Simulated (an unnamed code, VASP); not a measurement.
# CuPd in VASP and in the unnamed code

INCAR

```
ALGO = Normal
EDIFF = 1E-7
EDIFFG = -0.01
ENCUT = 600
GGA = PS
GGA_COMPAT = False
IBRION = 2
ISIF = 3
ISMEAR = 1
LASPH = True
LCHARG = False
LREAL = False
LWAVE = False
NELM = 120
NELMIN = 4
NSW = 80
PREC = Accurate
SIGMA = 0.1
```

Contents of KPOINTS:

```
k-points
0
Gamma
  9 9 9
```

The input POSCAR:

```
CuPd
1.0
    2.9880000000      0.0000000000      0.0000000000
    0.0000000000      2.9880000000      0.0000000000
    0.0000000000      0.0000000000      2.9880000000
Cu Pd
1 1
Direct
    0.0000000000      0.0000000000      0.0000000000
    0.5000000000      0.5000000000      0.5000000000
```

Input for the unnamed code:

```yaml
crystal:
  lattice:
    - [2.988, 0.0, 0.0]
    - [0.0, 2.988, 0.0]
    - [0.0, 0.0, 2.988]
  atoms:
    - { symbol: Cu, position: [0.0, 0.0, 0.0] }
    - { symbol: Pd, position: [0.5, 0.5, 0.5] }
kpoints:
  mp_grid:
    grid: [9, 9, 9]
    shift: [0.0, 0.0, 0.0]
hamiltonian:
  xc: pbesol
  dispersion: none
scf:
  occupations:
    method: cold
relax:
  cell: {}
```

Alike in both runs: task relaxation of cell and atoms; functional PBEsol; k mesh 9 × 9 × 9; no spin polarisation.

|  | VASP | unnamed code |
| --- | --- | --- |
| version | VASP 6.6.1 | unnamed code |
| potentials or method | VASP PAW PBE potentials, release 64 (Cu, Pd), cutoff 600 eV | plane waves, PAW |
| occupations | methfessel-paxton of order 1, width 0.1 eV | cold |
| valence electrons in the cell | 21 | 37 |

The unnamed code gave:

- relaxed volume (Å³/atom): 12.98
- relaxed length of the cell vector where the two differ most in proportion (Å): 2.961

**Question.** What did VASP give for the same quantities?

**Answer.** Relaxed volume (Å³/atom): 13.00; relaxed length of the cell vector where the two differ most in proportion (Å): 2.963.

VASP's potentials were made for PBE, not for PBEsol. VASP's potentials hold 21 valence electrons a cell and the unnamed code's 37, so a difference there can come from the potentials and not from the codes.
